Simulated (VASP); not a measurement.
# Au (Im-3m) in VASP: further runs

The runs below take Au through relaxation of cell and atoms, single point, with PBE.

All numbers are computed with VASP 6.6.1; they aren't measurements. Logs are shortened: lines on timing, memory, paths and dates and some standing lists are left out, and cuts for length are marked.

### Step 1. The cell of the first run

The structure is cubic, space group Im-3m (No. 229). Conventional cell: a = 3.230 Å, b = 3.230 Å, c = 3.230 Å, α = 90.00°, β = 90.00°, γ = 90.00°. Au (site symmetry m-3m) has 14 Au at 2.80 to 3.23 Å within 3.7 Å.

This isn't the form of Au at room conditions, which is fcc.

### Step 2. Relaxation of cell and atoms, PBE, target pressure 15 GPa, at which the enthalpy is minimised

INCAR reads:

```
ALGO = Normal
EDIFF = 1E-7
EDIFFG = -0.01
ENCUT = 500
GGA = PE
GGA_COMPAT = False
IBRION = 2
ISIF = 3
ISMEAR = 0
LASPH = True
LCHARG = False
LREAL = False
LWAVE = False
NELM = 120
NELMIN = 4
NSW = 50
PREC = Accurate
PSTRESS = 150.0
SIGMA = 0.1
```

KPOINTS reads:

```
k-points
0
Gamma
  20 20 20
```

POSCAR reads:

```
Au
1.0
    1.6150000000      1.6150000000      1.6150000000
   -1.6150000000      1.6150000000      1.6150000000
   -1.6150000000     -1.6150000000      1.6150000000
Au
1
Direct
    0.0000000000      0.0000000000      0.0000000000
```

Potentials or basis: VASP PAW PBE potentials, release 64 (Au).

Command:

```
$ cat potpaw_PBE.64/Au/POTCAR > POTCAR
$ mpirun -np 1 vasp_std > vasp.out
```

OUTCAR:

```text
EDIFF = 1E-7
   EDIFFG = -0.01
   ENCUT = 500
   GGA = PE
   IBRION = 2
   ISIF = 3
   ISMEAR = 0
   LASPH = True
   LREAL = False
   NELM = 120
   NELMIN = 4
   NSW = 50
   PREC = Accurate
   PSTRESS = 150.0

 ion  position               nearest neighbor table
   1  0.000  0.000  0.000-

  LATTYP: Found a body centered cubic cell.
 ALAT       =     3.2300000000

  Lattice vectors:

 A1 = (   1.6150000000,  -1.6150000000,  -1.6150000000)
 A2 = (   1.6150000000,   1.6150000000,   1.6150000000)
 A3 = (  -1.6150000000,  -1.6150000000,   1.6150000000)

Analysis of symmetry for initial positions (statically):
=====================================================================
 Subroutine PRICEL returns:
 Original cell was already a primitive cell.

 Routine SETGRP: Setting up the symmetry group for a
 body centered cubic supercell.

 Subroutine GETGRP returns: Found 48 space group operations
 (whereof 48 operations were pure point group operations)
 out of a pool of 48 trial point group operations.

The static configuration has the point symmetry O_h .

Analysis of symmetry for dynamics (positions and initial velocities):
=====================================================================
 Subroutine PRICEL returns:
 Original cell was already a primitive cell.

 Routine SETGRP: Setting up the symmetry group for a
 body centered cubic supercell.

 Subroutine GETGRP returns: Found 48 space group operations
 (whereof 48 operations were pure point group operations)
 out of a pool of 48 trial point group operations.

The dynamic configuration has the point symmetry O_h .

 Subroutine INISYM returns: Found 48 space group operations
 (whereof 48 operations are pure point group operations),
 and found     1 'primitive' translations

----------------------------------------------------------------------------------------

                                     Primitive cell

  volume of cell :      16.8491

  direct lattice vectors                    reciprocal lattice vectors
     1.615000000  1.615000000  1.615000000     0.309597523  0.000000000  0.309597523
    -1.615000000  1.615000000  1.615000000    -0.309597523  0.309597523  0.000000000
    -1.615000000 -1.615000000  1.615000000     0.000000000 -0.309597523  0.309597523

  length of vectors
     2.797262054  2.797262054  2.797262054     0.437837016  0.437837016  0.437837016

  position of ions in fractional coordinates (direct lattice)
     0.000000000  0.000000000  0.000000000

  ion indices of the primitive-cell ions
   primitive index   ion index
                 1           1

----------------------------------------------------------------------------------------

 KPOINTS: k-points

Automatic generation of k-mesh.
 Grid dimensions read from file:
 generate k-points for:   20   20   20

 Generating k-lattice:

  Cartesian coordinates                     Fractional coordinates (reciprocal lattice)
     0.015479876  0.000000000  0.015479876     0.050000000  0.000000000  0.000000000
    -0.015479876  0.015479876  0.000000000     0.000000000  0.050000000  0.000000000
     0.000000000 -0.015479876  0.015479876     0.000000000  0.000000000  0.050000000

  Length of vectors
     0.021891851  0.021891851  0.021891851

  Shift w.r.t. Gamma in fractional coordinates (k-lattice)
     0.000000000  0.000000000  0.000000000

 Subroutine IBZKPT returns following result:
 ===========================================

 Found    256 irreducible k-points:

 Following reciprocal coordinates:
            Coordinates               Weight
  0.000000  0.000000  0.000000      1.000000
  0.050000  0.000000  0.000000     12.000000
  0.100000  0.000000  0.000000     12.000000
  0.150000  0.000000  0.000000     12.000000
  0.200000  0.000000  0.000000     12.000000
  0.250000  0.000000  0.000000     12.000000
[... 16 lines left out ...]
  0.300000  0.100000  0.000000     48.000000
  0.350000  0.100000  0.000000     48.000000
 [... further k-points ...]
   k-points           NKPTS =    256   k-points in BZ     NKDIM =    256   number of bands    NBANDS=      9
   number of dos      NEDOS =    301   number of ions     NIONS =      1
   total plane-waves  NPLWV =   8000
   dimension x,y,z NGX =    20 NGY =   20 NGZ =   20
   dimension x,y,z NGXF=    40 NGYF=   40 NGZF=   40
   ions per type =               1
   NGX,Y,Z   is equivalent  to a cutoff of  11.89, 11.89, 11.89 a.u.
   NGXF,Y,Z  is equivalent  to a cutoff of  23.77, 23.77, 23.77 a.u.
 SYSTEM =  unknown system
   PREC   = accura    normal or accurate (medium, high low for compatibility)
   ISTART =      0    job   : 0-new  1-cont  2-samecut
   ICHARG =      2    charge: 1-file 2-atom 10-const
   ISPIN  =      1    spin polarized calculation?
   LNONCOLLINEAR =      F non collinear calculations
   LSORBIT =      F    spin-orbit coupling
   LASPH  =      T    aspherical Exc in radial PAW
   ENCUT  =  500.0 eV  36.75 Ry    6.06 a.u.   5.10  5.10  5.10*2*pi/ulx,y,z
   NELM   =    120;   NELMIN=  4; NELMDL= -5     # of ELM steps
   EDIFF  = 0.1E-06   stopping-criterion for ELM
   LREAL  =      F    real-space projection
   EDIFFG = -.1E-01   stopping-criterion for IOM
   NSW    =     50    number of steps for IOM
   IBRION =      2    ionic relax: 0-MD 1-quasi-New 2-CG
   NFREE  =      1    steps in history (QN), initial steepest desc. (CG)
   ISIF   =      3    stress and relaxation
   ISYM   =      2    0-nonsym 1-usesym 2-fastsym
   POTIM  = 0.5000    time-step for ionic-motion
   TEBEG  =    0.0;   TEEND  =   0.0 temperature during run
   PSTRESS=  150.0 pullay stress
   NELECT =      11.0000    total number of electrons
   NUPDOWN=      -1.0000    fix difference up-down
   EMIN   =  10.00;   EMAX   =-10.00  energy-range for DOS
   EFERMI =   0.00;   METHOD = LEGACY
   ISMEAR =     0;   SIGMA  =   0.10  broadening in eV -4-tet -1-fermi 0-gaus
   EFERMI_NEDOS =   21; number of points for ismear=-14 and -15
   IALGO  =     38    algorithm
   IMIX   =      4    mixing-type and parameters
     AMIX     =   0.40;   BMIX     =  1.00
     AMIX_MAG =   1.60;   BMIX_MAG =  1.00
  volume/ion in A,a.u.               =      16.85       113.70
  Fermi-wavevector in a.u.,A,eV,Ry     =   1.420190  2.683770 27.442141  2.016940
  Thomas-Fermi vector in A             =   2.541132
   LORBIT       =      0    0 simple, 1 ext, 2 COOP (PROOUT), +10 PAW based schemes
   GGA     = PE    functional components
   LHFCALC =     F    Hartree Fock is set to
   AEXX    =    0.0000 exact exchange contribution
   IVDW    =     0    specifies the selected vdW correction
   LEPSILON=     F    determine dielectric tensor
   LRPA    =     F    only Hartree local field effects (RPA)
 conjugate gradient relaxation of ions
 non-spin polarized calculation
 Gauss-broadening in eV      SIGMA  =   0.10
  energy-cutoff  :      500.00
  volume of cell :       16.85
 maximum number of plane-waves:       445
   NGX = 11   NGY = 11   NGZ = 11

--------------------------------------- Ionic step        1  -------------------------------------------

 number of electron      11.0000004 magnetization

 Free energy of the ion-electron system (eV)
  ---------------------------------------------------
  ext. energy  EPLUGINS =         0.00000000
  ---------------------------------------------------
  free energy    TOTEN  =        -3.16521359 eV

  energy without entropy =       -3.16459692  energy(sigma->0) =       -3.16490525

 E-fermi :   9.6898     XC(G=0): -12.7879

 val. band max:        9.6076518114   @ k =   0.0500   0.5000   0.0500
 cond. band min:       9.7693456017   @ k =   0.5000   0.1000   0.0000
 fundamental gap:      0.1616937902
 Fermi energy:         9.6898162967

 k-point     1 :       0.0000    0.0000    0.0000
  band No.  band energies     occupation
      1      -0.2998      2.00000
      2       4.7282      2.00000
      3       4.7282      2.00000
      4       4.7282      2.00000
      5       6.6984      2.00000
      6       6.6984      2.00000
      7      26.1901      0.00000
      8      26.1901      0.00000
      9      26.1901      0.00000

 k-point     2 :       0.0500    0.0000    0.0000
  band No.  band energies     occupation
      1      -0.2061      2.00000
      2       4.6977      2.00000
      3       4.7309      2.00000
      4       4.7951      2.00000
      5       6.6606      2.00000
      6       6.7005      2.00000
      7      26.1967      0.00000
      8      26.2197      0.00000
      9      26.3124      0.00000

 k-point     3 :       0.1000    0.0000    0.0000
  band No.  band energies     occupation
      1       0.0691      2.00000
      2       4.6101      2.00000
      3       4.7360      2.00000
      4       4.9928      2.00000
      5       6.5645      2.00000
      6       6.7074      2.00000
      7      26.0905      0.00000
      8      26.2421      0.00000
      9      26.6713      0.00000
[... 302 lines left out ...]
 VOLUME and BASIS-vectors are now :
 -----------------------------------------------------------------------------
  energy-cutoff  :      500.00
  volume of cell :       15.83
      direct lattice vectors                 reciprocal lattice vectors
     1.581598098  1.581598098  1.581598098     0.316135939  0.000000000  0.316135939
    -1.581598098  1.581598098  1.581598098    -0.316135939  0.316135939  0.000000000
    -1.581598098 -1.581598098  1.581598098     0.000000000 -0.316135939  0.316135939

 POSITION                                       TOTAL-FORCE (eV/Angst)
 -----------------------------------------------------------------------------------
      0.00000      0.00000      3.16320        -0.000000     -0.000000     -0.000000
 -----------------------------------------------------------------------------------
    total drift:                               -0.000000     -0.000000     -0.000000

  FREE ENERGIE OF THE ION-ELECTRON SYSTEM (eV)
  ---------------------------------------------------
  free  energy   TOTEN  =        -3.0509294376 eV

  energy  without entropy=       -3.0499923640  energy(sigma->0) =       -3.05046090

  enthalpy is  TOTEN    =        -1.5693359172 eV   P V=        1.4815935204

--------------------------------------- Ionic step        3  -------------------------------------------

 number of electron      11.0000004 magnetization

 Free energy of the ion-electron system (eV)
  ---------------------------------------------------
  ext. energy  EPLUGINS =         0.00000000
  ---------------------------------------------------
  free energy    TOTEN  =        -3.13966595 eV

  energy without entropy =       -3.13899113  energy(sigma->0) =       -3.13932854

 E-fermi :  10.0118     XC(G=0): -12.9026

 val. band max:        9.9314830568   @ k =   0.4000   0.2000   0.2000
 cond. band min:      10.0877757694   @ k =   0.5000   0.1000   0.0000
 fundamental gap:      0.1562927126
 Fermi energy:        10.0118141577

 k-point     1 :       0.0000    0.0000    0.0000
  band No.  band energies     occupation
      1      -0.1800      2.00000
      2       4.9447      2.00000
      3       4.9447      2.00000
      4       4.9447      2.00000
      5       6.9759      2.00000
      6       6.9759      2.00000
      7      26.5126      0.00000
      8      26.5126      0.00000
      9      26.5126      0.00000

 k-point     2 :       0.0500    0.0000    0.0000
  band No.  band energies     occupation
      1      -0.0847      2.00000
      2       4.9130      2.00000
      3       4.9473      2.00000
      4       5.0136      2.00000
      5       6.9365      2.00000
      6       6.9781      2.00000
      7      26.5277      0.00000
      8      26.5446      0.00000
      9      26.6389      0.00000

 k-point     3 :       0.1000    0.0000    0.0000
  band No.  band energies     occupation
      1       0.1954      2.00000
      2       4.8223      2.00000
      3       4.9520      2.00000
      4       5.2172      2.00000
      5       6.8364      2.00000
      6       6.9853      2.00000
      7      26.4505      0.00000
      8      26.5756      0.00000
      9      27.0097      0.00000
[... 265 lines left out ...]
 VOLUME and BASIS-vectors are now :
 -----------------------------------------------------------------------------
  energy-cutoff  :      500.00
  volume of cell :       16.53
      direct lattice vectors                 reciprocal lattice vectors
     1.604786975  1.604786975  1.604786975     0.311567833  0.000000000  0.311567833
    -1.604786975  1.604786975  1.604786975    -0.311567833  0.311567833  0.000000000
    -1.604786975 -1.604786975  1.604786975     0.000000000 -0.311567833  0.311567833

 POSITION                                       TOTAL-FORCE (eV/Angst)
 -----------------------------------------------------------------------------------
     -0.00000      0.00000      0.00000         0.000000     -0.000000     -0.000000
 -----------------------------------------------------------------------------------
    total drift:                               -0.000000      0.000000      0.000000

  FREE ENERGIE OF THE ION-ELECTRON SYSTEM (eV)
  ---------------------------------------------------
  free  energy   TOTEN  =        -3.1396659493 eV

  energy  without entropy=       -3.1389911322  energy(sigma->0) =       -3.13932854

  enthalpy is  TOTEN    =        -1.5919443616 eV   P V=        1.5477215877

 reached required accuracy - stopping structural energy minimisation
```

Run time: 45 s. Hardware: 1 thread of Intel Xeon 8481C, shared host; peak memory 0.17 GiB.

Results:

| Property | Result |
| --- | --- |
| Free energy | -3.1397 eV |
| Relaxed volume | 16.53 Å³/atom |
| Relaxed cell | a = 2.780 Å, b = 2.780 Å, c = 2.780 Å, α = 70.53°, β = 109.47°, γ = 70.53° |
| Space group after relaxing (to 0.1 Å) | Im-3m (No. 229) |
| Energy change on relaxing (the run minimises the enthalpy) | +25.5 meV/atom |
| Ionic steps | 3 |
| Pressure after relaxing | 14.9 GPa |
| Band gap on the k mesh | zero (an odd number of electrons rules out a gap without spin polarisation) |

The path:
```tsv
step	energy change (eV)	largest force (eV/Å)	pressure (GPa)	volume (Å³)
1	0.0000	0.0000	10.92	16.85
2	0.1143	0.0000	25.81	15.83
3	0.0255	0.0000	14.95	16.53
```

Final structure:
```
CELL_PARAMETERS angstrom
1.60479 1.60479 1.60479
-1.60479 1.60479 1.60479
-1.60479 -1.60479 1.60479
ATOMIC_POSITIONS crystal
Au 0.00000 0.00000 0.00000
```

Caveat: the cell is relaxed towards a set pressure, so the run minimises the enthalpy, not the energy; spin-orbit coupling is left out, which moves the levels of the heavy elements.

### Step 3. Relaxation of cell and atoms, PBE, target pressure 30 GPa, at which the enthalpy is minimised

INCAR reads:

```
SYSTEM = Au
ALGO = Normal
EDIFF = 1E-7
EDIFFG = -0.01
ENCUT = 500
GGA = PE
GGA_COMPAT = .False.
IBRION = 2
ISIF = 3
ISMEAR = 0
LASPH = .True.
LCHARG = .False.
LREAL = .False.
LWAVE = .False.
NELM = 120
NELMIN = 4
NSW = 50
PREC = Accurate
PSTRESS = 300.0
SIGMA = 0.1
```

KPOINTS reads:

```
k-points
0
Gamma
  20 20 20
  0 0 0
```

POSCAR is that of step 2.

Potentials or basis: VASP PAW PBE potentials, release 64 (Au).

Command:

```
$ cat potpaw_PBE.64/Au/POTCAR > POTCAR
$ mpirun -np 1 vasp_std > vasp.out
```

It used 110 s of CPU time on 1 thread of Intel Xeon 8481C, on a shared host.

Results (log left out):

```yaml
Free_energy: -3.0108 eV
Relaxed_volume: 15.59 Å³/atom
Relaxed_cell: a = 2.726 Å, b = 2.726 Å, c = 2.726 Å, α = 70.53°, β = 109.47°, γ = 70.53°
Space_group_after_relaxing_to_0.1_Å: Im-3m (No. 229)
Energy_change_on_relaxing_the_run_minimises_the_enthalpy: +154.4 meV/atom
Ionic_steps: 5
Pressure_after_relaxing: 30.0 GPa
Band_gap_on_the_k_mesh: zero (an odd number of electrons rules out a gap without spin polarisation)
```

Step by step:
```csv
step,energy change (eV),largest force (eV/Å),pressure (GPa),volume (Å³)
1,0.0000,0.0000,10.92,16.85
2,1.6920,0.0000,148.85,12.42
3,0.1356,0.0000,28.08,15.70
4,0.1483,0.0000,29.38,15.63
5,0.1544,0.0000,30.02,15.59
```

Final structure:
```
Au
1.0
     1.57388    1.57388    1.57388
    -1.57388    1.57388    1.57388
    -1.57388   -1.57388    1.57388
Au
1
Direct
  0.00000 0.00000 0.00000
```

Levels at points of the mesh, in eV from the Fermi level:
```
           k point  band 3  band 4  band 5  band 6  band 7  band 8  band 9
(0.00, 0.00, 0.00)   -5.41   -5.41   -3.18   -3.18   16.48   16.48   16.48
(0.50, 0.00, 0.00)   -3.34   -2.92   -1.34   -1.04    4.14   12.39   14.58
(0.50, 0.50, 0.50)   -1.80   -1.80   -1.80    6.40    6.40    6.40   10.88
```

Caveat: the cell is relaxed towards a set pressure, so the run minimises the enthalpy, not the energy; spin-orbit coupling is left out, which moves the levels of the heavy elements.

### Step 4. Single point, PBE

This run uses another cell than the first one, of 18.00 Å³/atom.

INCAR reads:

```
SYSTEM = Au
PREC = Accurate
ENCUT = 500
EDIFF = 1E-6
ISMEAR = 0
SIGMA = 0.1
LREAL = .False.
LASPH = .True.
NELM = 120
ALGO = Normal
ISIF = 2
LWAVE = .False.
LCHARG = .False.
GGA = PE
NBANDS = 12
GGA_COMPAT = .False.
```

KPOINTS reads:

```
regular mesh
0
Gamma
  20 20 20
  0 0 0
```

POSCAR reads:

```
Au
1.0
    1.6509833324      1.6509833324      1.6509833324
   -1.6509833324      1.6509833324      1.6509833324
   -1.6509833324     -1.6509833324      1.6509833324
Au
1
Direct
    0.0000000000      0.0000000000      0.0000000000
```

Command:

```
$ cat potpaw_PBE.64/Au/POTCAR > POTCAR
$ mpirun -np 1 vasp_std > vasp.out
```

Wall time 22 s (1 thread of Intel Xeon 8481C, shared host); peak memory 0.18 GiB.

Results (log left out):

| Quantity | Value |
| --- | --- |
| Free energy | -3.2016 eV |
| Pressure | -0.2 GPa |
| Band gap on the k mesh | zero (an odd number of electrons rules out a gap without spin polarisation) |

Levels at points of the mesh, in eV from the Fermi level:
```tsv
k point	band 4	band 5	band 6	band 7	band 8	band 9
(0.00, 0.00, 0.00)	-4.62	-2.85	-2.85	16.46	16.46	16.46
(0.50, 0.00, 0.00)	-2.68	-1.45	-0.43	3.22	12.31	13.50
(0.50, 0.50, 0.50)	-1.80	-1.80	6.22	6.22	6.22	9.05
```

Caveat: spin-orbit coupling is left out, which moves the levels of the heavy elements.

### Step 5. Summary

```csv
task,cell,gap on the mesh (eV),pressure (GPa)
relaxation of cell and atoms,"relaxed to 15 GPa from a = 2.797 Å, angles 70.5, 109.5, 70.5°, 1 atom",none,14.9
relaxation of cell and atoms,"relaxed to 30 GPa from a = 2.797 Å, angles 70.5, 109.5, 70.5°, 1 atom",none,30.0
single point,"a = 2.860 Å, angles 70.5, 109.5, 70.5°, 1 atom",none,-0.2
```

Alike in all rows: level PBE; potentials or basis VASP PAW PBE potentials, release 64 (Au); no spin polarisation; k mesh 20 × 20 × 20; cutoff (eV) 500; smearing gaussian 0.1 eV.

Caveats: spin-orbit coupling is left out, which moves the levels of the heavy elements; the cell is relaxed towards a set pressure, so the run minimises the enthalpy, not the energy (at least some runs).

Absolute energies hang on the potentials; compare differences alone.

The gap in the log of VASP goes by the Fermi energy; the results here count the filled bands.